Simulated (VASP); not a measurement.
Write the native input for VASP 6.6.1 that does the following.

```yaml
Task: electric field gradients
Functional: PBEsol
Potentials_or_basis: VASP PAW PBE potentials, release 64 (Mo_sv)
Cutoff: 400 eV
k_mesh: 13 × 13 × 12
Occupations: methfessel-paxton, width 0.15 eV
Spin: no spin polarisation
Dipole_correction: no
Further_INCAR_settings: ALGO = Normal; EDIFF = 1e-08; NBANDS = 13
```

The structure of Mo lies in POSCAR:

```
Mo
1.0
    2.7355104000      0.0000000000      0.0000000000
   -1.3677552000      2.3690215000      0.0000000000
    0.0000000000      0.0000000000      2.5551807000
Mo
1
Direct
    0.0000000000      0.0000000000      0.5000000000
```

This isn't the form of Mo at room conditions, which is bcc.

These files were run (other wordings do the same):

INCAR

```
SYSTEM = Mo
PREC = Accurate
ENCUT = 400
EDIFF = 1E-8
ISMEAR = 1
SIGMA = 0.15
LREAL = .FALSE.
LASPH = .TRUE.
NELM = 120
ALGO = Normal
ISIF = 2
LWAVE = .FALSE.
LCHARG = .FALSE.
GGA = PS
LEFG = .TRUE.
NBANDS = 13
GGA_COMPAT = .FALSE.
```

KPOINTS

```
Automatic mesh
0
G
  13 13 12
  0 0 0
```

Potentials or basis: VASP PAW PBE potentials, release 64 (Mo_sv).

Launch:

```console
$ cat potpaw_PBE.64/Mo_sv/POTCAR > POTCAR
$ mpirun -np 1 vasp_std > vasp.out
```

Results of the run:

The pressure is -4.3 GPa, the band gap on the k mesh is zero (bands 7 and 8 overlap by 1.79 eV) and the largest electric field gradient by atom is Mo +90.6 V/Å².

Caveat: the stress differs along the axes, from -8 to -2 GPa; without QUAD_EFG the Cq values of the log hold for a quadrupole moment of 1 mb, not for the nuclei; the PAW data sets were made with another functional, which shifts forces and pressure a little.

Wall time 9.2 s on 1 thread of Intel Xeon 8481C, with other jobs on the host, peak memory 0.13 GiB.
